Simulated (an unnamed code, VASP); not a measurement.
One calculation of SiC, two programs

INCAR

```
PREC = Accurate
ENCUT = 520
EDIFF = 1E-6
ISMEAR = 0
SIGMA = 0.1
LREAL = F
LASPH = T
NELM = 120
ALGO = Normal
ISIF = 2
LWAVE = F
LCHARG = F
LDIPOL = T
IDIPOL = 3
DIPOL = 0.5 0.5 0.466
GGA = PE
NBANDS = 66
GGA_COMPAT = F
NELMDL = -8
```

The input KPOINTS:

```
Automatic mesh
0
Gamma
  4 5 1
```

POSCAR

```
SiC
1.0
    6.1519964200      0.0000000000      0.0000000000
    0.0000000000      5.0480000000      0.0000000000
    0.0000000000      0.0000000000     24.8757494014
Si C
12 12
Direct
    0.0000000000      0.0000000000      0.3416982485
    0.5000000000      0.0000000000      0.3416982485
    0.2500000000      0.5000000000      0.3773942250
    0.7500000000      0.5000000000      0.3773942250
    0.2500000000      0.0000000000      0.4487861779
    0.7500000000      0.0000000000      0.4487861779
   -0.0011380866      0.4942495987      0.4841732486
    0.5011694766      0.4942675944      0.4841771705
    0.0017517656      0.0026410600      0.5584760234
    0.4984878617      0.0026772105      0.5584915339
    0.2500372545      0.4735072078      0.5806445893
    0.7500775283      0.4934323354      0.5932767127
    0.0000000000      0.6150000000      0.3416982485
    0.5000000000      0.6150000000      0.3416982485
    0.2500000000      0.1150000000      0.3773942250
    0.7500000000      0.1150000000      0.3773942250
    0.2500000000      0.6150000000      0.4487861779
    0.7500000000      0.6150000000      0.4487861779
   -0.0010435234      0.1200481307      0.4845397400
    0.5010305559      0.1200416926      0.4845506796
   -0.0022190626      0.6275889817      0.5571730991
    0.5023402452      0.6275845009      0.5571820103
    0.2500717504      0.1301706254      0.5894384810
    0.7501401332      0.1304130721      0.5905602840
```

Input for the unnamed code:

```yaml
crystal:
  lattice:
    - [6.15199642, 0.0, 0.0]
    - [0.0, 5.048, 0.0]
    - [0.0, 0.0, 24.8757494014]
  atoms:
    - { symbol: Si, position: [0.0, 0.0, 0.3416982485] }
    - { symbol: Si, position: [0.5, 0.0, 0.3416982485] }
    - { symbol: C, position: [0.0, 0.615, 0.3416982485] }
    - { symbol: C, position: [0.5, 0.615, 0.3416982485] }
    - { symbol: Si, position: [0.25, 0.5, 0.377394225] }
    - { symbol: Si, position: [0.75, 0.5, 0.377394225] }
    - { symbol: C, position: [0.25, 0.115, 0.377394225] }
    - { symbol: C, position: [0.75, 0.115, 0.377394225] }
    - { symbol: Si, position: [0.25, 0.0, 0.4487861779] }
    - { symbol: Si, position: [0.75, 0.0, 0.4487861779] }
    - { symbol: C, position: [0.25, 0.615, 0.4487861779] }
    - { symbol: C, position: [0.75, 0.615, 0.4487861779] }
    - { symbol: Si, position: [-0.0011380866, 0.4942495987, 0.4841732486] }
    - { symbol: Si, position: [0.5011694766, 0.4942675944, 0.4841771705] }
    - { symbol: C, position: [-0.0010435234, 0.1200481307, 0.48453974] }
    - { symbol: C, position: [0.5010305559, 0.1200416926, 0.4845506796] }
    - { symbol: Si, position: [0.0017517656, 0.00264106, 0.5584760234] }
    - { symbol: Si, position: [0.4984878617, 0.0026772105, 0.5584915339] }
    - { symbol: C, position: [-0.0022190626, 0.6275889817, 0.5571730991] }
    - { symbol: C, position: [0.5023402452, 0.6275845009, 0.5571820103] }
    - { symbol: Si, position: [0.2500372545, 0.4735072078, 0.5806445893] }
    - { symbol: Si, position: [0.7500775283, 0.4934323354, 0.5932767127] }
    - { symbol: C, position: [0.2500717504, 0.1301706254, 0.589438481] }
    - { symbol: C, position: [0.7501401332, 0.1304130721, 0.590560284] }
basis:
  ecutwfc: 420.0
  fft_grid_basis: typed
kpoints:
  mp_grid: { grid: [4, 5, 1] }
hamiltonian:
  xc: pbe
  pseudopotentials: { kind: paw }
scf:
  occupations: { method: gaussian, width: 0.1 }
output:
  forces: true
  eigenvalues: true
  write_density: true
  volumetric_format: npy
efield:
  axis: 3
  dipole_correction: true
  ramp_width: 0.04
```

Alike in both runs: task single point; functional PBE; k mesh 4 × 5 × 1; occupations gaussian, width 0.1 eV; no spin polarisation.

```csv
,VASP,unnamed code
version,VASP 6.6.1,unnamed code
potentials or method,"VASP PAW PBE potentials, release 64 (Si, C)","scalar-relativistic, plane waves, PAW"
plane-wave cutoff (eV),520,420
valence electrons in the cell,96,96
```

VASP gave:

- gap on the k mesh at the Fermi level (eV): 0.49
- rms of the force components (eV/Å): 0.907

Question: Estimate the unnamed code's values.

Answer: gap on the k mesh at the Fermi level (eV): 0.49; rms of the force components (eV/Å): 0.910.

How long it took:

- unnamed code: 26 s of wall time on 4 threads of an Arm Neoverse V1, started by `dft run input.yaml --threads 4 --pin off --max-ram 8847MiB --backend cpu --events-out ev --progress --plain --runs-dir out`.

Each time is that of a single run on a host shared with other jobs, which can slow it. A run may also have computed things that aren't shown. The unnamed code was a development build.
